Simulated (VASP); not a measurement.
# Ba2NaCuO6 (Fm-3m) in VASP: single point with PBE

Aim: the single point of Ba2NaCuO6 with PBE.

Everything below comes from runs of VASP 6.6.1. Logs are shortened: lines on timing, memory, paths and dates and some standing lists are left out, and cuts for length are marked.

### 1 The cell of the first run

The structure is cubic, space group Fm-3m (No. 225). The conventional cell has a = 8.175 Å, b = 8.175 Å, c = 8.175 Å, α = 90.00°, β = 90.00°, γ = 90.00°. Na (site symmetry m-3m) has 6 O at 2.26 Å within 3.0 Å. Ba (site symmetry -43m) has 12 O at 2.90 Å and 4 Na at 3.54 Å and 4 Cu at 3.54 Å within 3.8 Å. Within 2.4 Å of Cu (site symmetry m-3m) lie 6 O at 1.83 Å. O (site symmetry 4mm) has 1 Cu at 1.83 Å and 1 Na at 2.26 Å within 2.4 Å.

### 2 Single point, PBE

Input file INCAR:

```
SYSTEM = Ba2NaCuO6
PREC = Accurate
ENCUT = 600
EDIFF = 1E-6
ISMEAR = -1
SIGMA = 0.1
LREAL = .False.
LASPH = .True.
NELM = 120
ALGO = Normal
ISIF = 2
LWAVE = .False.
LCHARG = .True.
GGA = PE
LELF = .True.
LVHAR = .True.
NBANDS = 48
GGA_COMPAT = .False.
```

Input file KPOINTS:

```
Automatic mesh
0
Gamma
  7 7 7
  0 0 0
```

Input file POSCAR:

```
Ba2NaCuO6
1.0
    0.0000000000      4.0877380000      4.0877380000
    4.0877380000      0.0000000000      4.0877380000
    4.0877380000      4.0877380000      0.0000000000
Na Ba Cu O
1 2 1 6
Direct
    0.5000000000      0.5000000000      0.5000000000
    0.2500000000      0.2500000000      0.2500000000
    0.7500000000      0.7500000000      0.7500000000
    0.0000000000      0.0000000000      0.0000000000
    0.7760000000      0.2240000000      0.2240000000
    0.2240000000      0.7760000000      0.2240000000
    0.2240000000      0.7760000000      0.7760000000
    0.7760000000      0.2240000000      0.7760000000
    0.2240000000      0.2240000000      0.7760000000
    0.7760000000      0.7760000000      0.2240000000
```

Potentials or basis: VASP PAW PBE potentials, release 64 (Na_pv, Ba_sv, Cu, O).

On the command line:

```console
> cat potpaw_PBE.64/Na_pv/POTCAR potpaw_PBE.64/Ba_sv/POTCAR potpaw_PBE.64/Cu/POTCAR potpaw_PBE.64/O/POTCAR > POTCAR
> mpirun -np 1 vasp_std > vasp.out
```

OUTCAR:

```text
SYSTEM = Ba2NaCuO6
   PREC = Accurate
   ENCUT = 600
   EDIFF = 1E-6
   ISMEAR = -1
   LREAL = .False.
   LASPH = .True.
   NELM = 120
   ISIF = 2
   GGA = PE

 ion  position               nearest neighbor table
   1  0.500  0.500  0.500-   5 2.26   6 2.26   7 2.26   8 2.26   9 2.26  10 2.26   2 3.54   2 3.54
                             2 3.54   3 3.54   2 3.54   3 3.54   3 3.54   3 3.54
   2  0.250  0.250  0.250-   5 2.90   8 2.90  10 2.90   6 2.90   7 2.90  10 2.90   7 2.90   8 2.90
                             9 2.90   5 2.90   6 2.90   9 2.90   1 3.54   4 3.54   4 3.54   4 3.54
   3  0.750  0.750  0.750-   7 2.90   8 2.90  10 2.90   5 2.90   6 2.90  10 2.90   5 2.90   8 2.90
                             9 2.90   6 2.90   7 2.90   9 2.90   4 3.54   1 3.54   1 3.54   4 3.54
   4  0.000  0.000  0.000-   5 1.83   6 1.83   7 1.83   8 1.83   9 1.83  10 1.83   3 3.54   3 3.54
                             2 3.54   3 3.54   3 3.54   2 3.54   2 3.54   2 3.54
   5  0.776  0.224  0.224-   4 1.83   1 2.26   3 2.90   2 2.90   3 2.90   2 2.90
   6  0.224  0.776  0.224-   4 1.83   1 2.26   3 2.90   2 2.90   3 2.90   2 2.90
   7  0.224  0.776  0.776-   4 1.83   1 2.26   3 2.90   3 2.90   2 2.90   2 2.90
   8  0.776  0.224  0.776-   4 1.83   1 2.26   3 2.90   3 2.90   2 2.90   2 2.90
   9  0.224  0.224  0.776-   4 1.83   1 2.26   3 2.90   2 2.90   3 2.90   2 2.90
  10  0.776  0.776  0.224-   4 1.83   1 2.26   3 2.90   3 2.90   2 2.90   2 2.90

  LATTYP: Found a face centered cubic cell.
 ALAT       =     8.1754760000

  Lattice vectors:

 A1 = (   0.0000000000,   4.0877380000,   4.0877380000)
 A2 = (   4.0877380000,   0.0000000000,   4.0877380000)
 A3 = (   4.0877380000,   4.0877380000,   0.0000000000)

Analysis of symmetry for initial positions (statically):
=====================================================================
 Subroutine PRICEL returns:
 Original cell was already a primitive cell.

 Routine SETGRP: Setting up the symmetry group for a
 face centered cubic supercell.

 Subroutine GETGRP returns: Found 48 space group operations
 (whereof 48 operations were pure point group operations)
 out of a pool of 48 trial point group operations.

The static configuration has the point symmetry O_h .

Analysis of symmetry for dynamics (positions and initial velocities):
=====================================================================
 Subroutine PRICEL returns:
 Original cell was already a primitive cell.

 Routine SETGRP: Setting up the symmetry group for a
 face centered cubic supercell.

 Subroutine GETGRP returns: Found 48 space group operations
 (whereof 48 operations were pure point group operations)
 out of a pool of 48 trial point group operations.

The dynamic configuration has the point symmetry O_h .

 Subroutine INISYM returns: Found 48 space group operations
 (whereof 48 operations are pure point group operations),
 and found     1 'primitive' translations

----------------------------------------------------------------------------------------

                                     Primitive cell

  volume of cell :     136.6089

  direct lattice vectors                    reciprocal lattice vectors
     0.000000000  4.087738000  4.087738000    -0.122317037  0.122317037  0.122317037
     4.087738000  0.000000000  4.087738000     0.122317037 -0.122317037  0.122317037
     4.087738000  4.087738000  0.000000000     0.122317037  0.122317037 -0.122317037

  length of vectors
     5.780934519  5.780934519  5.780934519     0.211859323  0.211859323  0.211859323

  position of ions in fractional coordinates (direct lattice)
     0.500000000  0.500000000  0.500000000
     0.250000000  0.250000000  0.250000000
     0.750000000  0.750000000  0.750000000
     0.000000000  0.000000000  0.000000000
     0.776000000  0.224000000  0.224000000
     0.224000000  0.776000000  0.224000000
     0.224000000  0.776000000  0.776000000
     0.776000000  0.224000000  0.776000000
     0.224000000  0.224000000  0.776000000
     0.776000000  0.776000000  0.224000000

  ion indices of the primitive-cell ions
   primitive index   ion index
                 1           1
                 2           2
                 3           3
                 4           4
                 5           5
                 6           6
                 7           7
                 8           8
                 9           9
                10          10

----------------------------------------------------------------------------------------

 KPOINTS: Automatic mesh

Automatic generation of k-mesh.
 Grid dimensions read from file:
 generate k-points for:    7    7    7

 Generating k-lattice:

  Cartesian coordinates                     Fractional coordinates (reciprocal lattice)
    -0.017473862  0.017473862  0.017473862     0.142857143  0.000000000  0.000000000
     0.017473862 -0.017473862  0.017473862     0.000000000  0.142857143  0.000000000
     0.017473862  0.017473862 -0.017473862     0.000000000  0.000000000  0.142857143

  Length of vectors
     0.030265618  0.030265618  0.030265618

  Shift w.r.t. Gamma in fractional coordinates (k-lattice)
     0.000000000  0.000000000  0.000000000

 Subroutine IBZKPT returns following result:
 ===========================================

 Found     20 irreducible k-points:

 Following reciprocal coordinates:
            Coordinates               Weight
  0.000000  0.000000  0.000000      1.000000
  0.142857  0.000000  0.000000      8.000000
  0.285714  0.000000  0.000000      8.000000
  0.428571  0.000000  0.000000      8.000000
  0.142857  0.142857  0.000000      6.000000
  0.285714  0.142857  0.000000     24.000000
[... 12 lines left out ...]
 -0.428571  0.428571  0.142857     24.000000
 -0.285714  0.428571  0.142857     24.000000
   k-points           NKPTS =     20   k-points in BZ     NKDIM =     20   number of bands    NBANDS=     48
   number of dos      NEDOS =    301   number of ions     NIONS =     10
   total plane-waves  NPLWV = 110592
   dimension x,y,z NGX =    48 NGY =   48 NGZ =   48
   dimension x,y,z NGXF=    96 NGYF=   96 NGZF=   96
   ions per type =               1   2   1   6
   NGX,Y,Z   is equivalent  to a cutoff of  13.80, 13.80, 13.80 a.u.
   NGXF,Y,Z  is equivalent  to a cutoff of  27.61, 27.61, 27.61 a.u.
 SYSTEM =  Ba2NaCuO6
   PREC   = accura    normal or accurate (medium, high low for compatibility)
   ISTART =      0    job   : 0-new  1-cont  2-samecut
   ICHARG =      2    charge: 1-file 2-atom 10-const
   ISPIN  =      1    spin polarized calculation?
   LNONCOLLINEAR =      F non collinear calculations
   LSORBIT =      F    spin-orbit coupling
   LASPH  =      T    aspherical Exc in radial PAW
   ENCUT  =  600.0 eV  44.10 Ry    6.64 a.u.  11.55 11.55 11.55*2*pi/ulx,y,z
   NELM   =    120;   NELMIN=  2; NELMDL= -5     # of ELM steps
   EDIFF  = 0.1E-05   stopping-criterion for ELM
   LREAL  =      F    real-space projection
   EDIFFG = 0.1E-04   stopping-criterion for IOM
   NSW    =      0    number of steps for IOM
   IBRION =     -1    ionic relax: 0-MD 1-quasi-New 2-CG
   NFREE  =      0    steps in history (QN), initial steepest desc. (CG)
   ISIF   =      2    stress and relaxation
   ISYM   =      2    0-nonsym 1-usesym 2-fastsym
   POTIM  = 0.5000    time-step for ionic-motion
   TEBEG  =    0.0;   TEEND  =   0.0 temperature during run
   PSTRESS=    0.0 pullay stress
   NELECT =      74.0000    total number of electrons
   NUPDOWN=      -1.0000    fix difference up-down
   EMIN   =  10.00;   EMAX   =-10.00  energy-range for DOS
   EFERMI =   0.00;   METHOD = LEGACY
   ISMEAR =    -1;   SIGMA  =   0.10  broadening in eV -4-tet -1-fermi 0-gaus
   EFERMI_NEDOS =   21; number of points for ismear=-14 and -15
   IALGO  =     38    algorithm
   IMIX   =      4    mixing-type and parameters
     AMIX     =   0.40;   BMIX     =  1.00
     AMIX_MAG =   1.60;   BMIX_MAG =  1.00
  volume/ion in A,a.u.               =      13.66        92.19
  Fermi-wavevector in a.u.,A,eV,Ry     =   1.334522  2.521881 24.231276  1.780949
  Thomas-Fermi vector in A             =   2.463297
   LORBIT       =      0    0 simple, 1 ext, 2 COOP (PROOUT), +10 PAW based schemes
   GGA     = PE    functional components
   LHFCALC =     F    Hartree Fock is set to
   AEXX    =    0.0000 exact exchange contribution
   IVDW    =     0    specifies the selected vdW correction
   LEPSILON=     F    determine dielectric tensor
   LRPA    =     F    only Hartree local field effects (RPA)
 non-spin polarized calculation
  energy-cutoff  :      600.00
  volume of cell :      136.61
 maximum number of plane-waves:      4592
 NGX is ok and might be reduce to    48

 number of electron      74.0000017 magnetization

 Free energy of the ion-electron system (eV)
  ---------------------------------------------------
  ext. energy  EPLUGINS =         0.00000000
  ---------------------------------------------------
  free energy    TOTEN  =       -51.14653521 eV

  energy without entropy =      -50.83643136  energy(sigma->0) =      -50.99148329

 E-fermi :   1.7748     XC(G=0): -10.5010

 val. band max:        1.7526238631   @ k =   0.4286   0.0000   0.0000
 cond. band min:       1.7749544728   @ k =  -0.4286   0.2857   0.0000
 fundamental gap:      0.0223306097
 Fermi energy:         1.7747727562

 k-point     1 :       0.0000    0.0000    0.0000
  band No.  band energies     occupation
      1     -22.9771      2.00000
      2     -22.7880      2.00000
      3     -19.2477      2.00000
      4     -19.2477      2.00000
      5     -19.2477      2.00000
      6     -15.5118      2.00000
[... 40 lines left out ...]
     47       9.8117      0.00000
     48       9.8117      0.00000
[... 967 lines left out ...]
     47      10.4643      0.00000
     48      10.9186      0.00000

------------------------ aborting loop because EDIFF is reached ----------------------------------------

  FORCE on cell =-STRESS in cart. coord.  units (eV):
  Direction    XX          YY          ZZ          XY          YZ          ZX
  --------------------------------------------------------------------------------------
  -------------------------------------------------------------------------------------
  Total        5.0353589      5.0353589      5.0353589      0.0000000     -0.0000000      0.0000000
  in kB       59.0557055     59.0557055     59.0557055      0.0000000     -0.0000000      0.0000000
  external PRESSURE =      59.0557055 kB  Pullay stress =       0.0000000 kB

 VOLUME and BASIS-vectors are now :
 -----------------------------------------------------------------------------
  energy-cutoff  :      600.00
  volume of cell :      136.61
      direct lattice vectors                 reciprocal lattice vectors
     0.000000000  4.087738000  4.087738000    -0.122317037  0.122317037  0.122317037
     4.087738000  0.000000000  4.087738000     0.122317037 -0.122317037  0.122317037
     4.087738000  4.087738000  0.000000000     0.122317037  0.122317037 -0.122317037

 POSITION                                       TOTAL-FORCE (eV/Angst)
 -----------------------------------------------------------------------------------
      4.08774      4.08774      4.08774         0.000000      0.000000      0.000000
      2.04387      2.04387      2.04387        -0.000000      0.000000      0.000000
      6.13161      6.13161      6.13161         0.000000     -0.000000      0.000000
      0.00000      0.00000      0.00000         0.000000      0.000000      0.000000
      1.83131      4.08774      4.08774         0.539795      0.000000      0.000000
      4.08774      1.83131      4.08774         0.000000      0.539795      0.000000
      6.34417      4.08774      4.08774        -0.539795      0.000000      0.000000
      4.08774      6.34417      4.08774         0.000000     -0.539795      0.000000
      4.08774      4.08774      1.83131         0.000000      0.000000      0.539795
      4.08774      4.08774      6.34417         0.000000      0.000000     -0.539795
 -----------------------------------------------------------------------------------
    total drift:                                0.000000      0.000000      0.000000

  FREE ENERGIE OF THE ION-ELECTRON SYSTEM (eV)
  ---------------------------------------------------
  free  energy   TOTEN  =       -51.1465352087 eV

  energy  without entropy=      -50.8364313635  energy(sigma->0) =      -50.99148329
```

Wall time 4.4 min (1 thread of Intel Xeon 8481C, shared host); peak memory 0.42 GiB.

Results:

```yaml
Free_energy: -51.1465 eV
Pressure: 5.9 GPa
Largest_force: 0.540 eV/Å
Band_gap_on_the_k_mesh: zero (bands 37 and 38 overlap by 0.33 eV)
```

Forces in eV/Å, atoms in the order of the input:
```
Na   0.000  0.000  0.000
Ba   0.000  0.000  0.000
Ba   0.000  0.000  0.000
Cu   0.000  0.000  0.000
O    0.540  0.000  0.000
O    0.000  0.540  0.000
O   -0.540  0.000  0.000
O    0.000 -0.540  0.000
O    0.000  0.000  0.540
O    0.000  0.000 -0.540
```

Levels at points of the mesh, in eV from the Fermi level:
| k point | band 34 | band 35 | band 36 | band 37 | band 38 | band 39 | band 40 | band 41 |
| --- | --- | --- | --- | --- | --- | --- | --- | --- |
| (0.00, 0.00, 0.00) | -0.12 | -0.12 | 0.23 | 0.23 | 0.23 | 1.40 | 1.40 | 5.33 |

Caveat: the cell stands under pressure; spin-orbit coupling is left out, which moves the levels of the heavy elements; semilocal functionals often make such compounds metallic where correlation or magnetic order opens a gap, which also shifts bond lengths. With open d or f shells a metallic result of PBE can be an artefact of self-interaction; +U or a hybrid may open a gap.

The gap in the log of VASP goes by the Fermi energy; the results here count the filled bands.